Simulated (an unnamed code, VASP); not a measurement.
# Al in VASP and in the unnamed code

```
Al
1.0
     8.10000    0.00000    0.00000
     0.00000    8.10000    0.00000
     0.00000    0.00000    8.10000
Al
33
Direct
  0.50030 0.01481 0.00021
  0.75475 0.25002 0.00000
  0.74759 0.99745 0.25277
  0.99990 0.00474 0.00000
  0.24538 0.25000 0.99999
  0.50029 0.48528 0.00021
  0.76478 0.75013 0.00021
  0.25237 0.99799 0.25222
  0.50029 0.25020 0.23527
  0.74773 0.50262 0.25262
  0.49971 0.05813 0.49994
  0.76478 0.25020 0.50012
  0.74743 0.99729 0.74729
  0.99988 0.49537 0.99999
  0.23523 0.75012 0.00021
  0.99988 0.25001 0.24536
  0.25221 0.50206 0.25206
  0.49969 0.74996 0.19296
  0.00059 0.01479 0.50012
  0.23523 0.25020 0.50012
  0.49969 0.44292 0.49993
  0.80934 0.74998 0.49995
  0.25255 0.99782 0.74782
  0.50030 0.25020 0.76479
  0.74757 0.50279 0.74743
  0.00058 0.75012 0.23529
  0.00058 0.48530 0.50012
  0.19419 0.74996 0.49993
  0.99990 0.25001 0.75473
  0.25239 0.50224 0.74797
  0.49971 0.74997 0.80819
  0.00059 0.75012 0.76478
  0.50238 0.75070 0.50077
```

Alike in both runs: functional LDA; k mesh 3 × 3 × 3; occupations gaussian, width 0.1 eV; no spin polarisation.

The unnamed code relaxed the structure, and its values are those at the end. VASP's run is a single point on that final structure, the one shown.

|  | VASP | unnamed code |
| --- | --- | --- |
| version | VASP 6.6.1 | unnamed code |
| potentials or method | VASP PAW LDA potentials, release 64 (Al), cutoff 520 eV | scalar-relativistic, plane waves, PAW |
| valence electrons in the cell | 99 | 99 |

```tsv
	VASP	unnamed code	unnamed code less VASP
rms of the force components (eV/Å)	0.005	0.005	+0.0003
```

LDA's correlation is that of Perdew and Zunger in VASP and of Perdew and Wang (1992) in the unnamed code.

Run times:

- unnamed code: 61 s of wall time on 4 threads of an Arm Neoverse V2, started by `dft run input.yaml --threads 4 --pin off --max-ram 10240MiB --backend cpu --events-out ev --progress --plain --runs-dir out`.

Each run was timed once on a shared host, so it is rough. The unnamed code's time covers its whole relaxation, of 5 steps. The unnamed code was a development build. These times show the scale of the cost.
